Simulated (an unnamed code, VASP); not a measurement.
**One calculation of KAg3, two programs**

```xyz
4
Lattice="4.5299 0.0000 0.0000 0.0000 4.5299 0.0000 0.0000 0.0000 4.5299" Properties=species:S:1:pos:R:3 pbc="T T T"
K     0.0000    0.0000    0.0000
Ag    0.0000    2.2649    2.2649
Ag    2.2649    0.0000    2.2649
Ag    2.2649    2.2649    0.0000
```

Alike in both runs: functional PBE; k mesh 10 × 10 × 10; occupations gaussian, width 0.1 eV; no spin polarisation.

The unnamed code relaxed the structure, and its values are those at the end. VASP's run is a single point on that final structure, the one shown.

|  | VASP | unnamed code |
| --- | --- | --- |
| version | VASP 6.6.1 | unnamed code |
| potentials or method | VASP PAW PBE potentials, release 64 (K_sv, Ag) | scalar-relativistic, plane waves, PAW |
| plane-wave cutoff (eV) | 520 | 420 |
| valence electrons in the cell | 42 | 66 |

The unnamed code gave:

- gap on the k mesh at the Fermi level (eV): none
- pressure (GPa): 0.0

Task: What did VASP give for the same quantities?

Result: gap on the k mesh at the Fermi level (eV): none; pressure (GPa): 0.1.

A gap of «none» marks a metal or a gap that the smearing closes. The functional is the same, so the differences come from potentials, cutoffs and numerics. VASP's potentials hold 42 valence electrons a cell and the unnamed code's 66, so a difference there can come from the potentials and not from the codes.

Cost of the runs:

- unnamed code: 25 s of wall time on 1 thread of an Arm Neoverse V2, started by `dft run input.yaml --threads 1 --pin off --max-ram 2560MiB --backend cpu --events-out ev --progress --plain --runs-dir out`.

Each run was timed once on a host shared with other jobs, which can slow it. The unnamed code's time covers its whole relaxation, of 3 steps. The unnamed code was a development build.
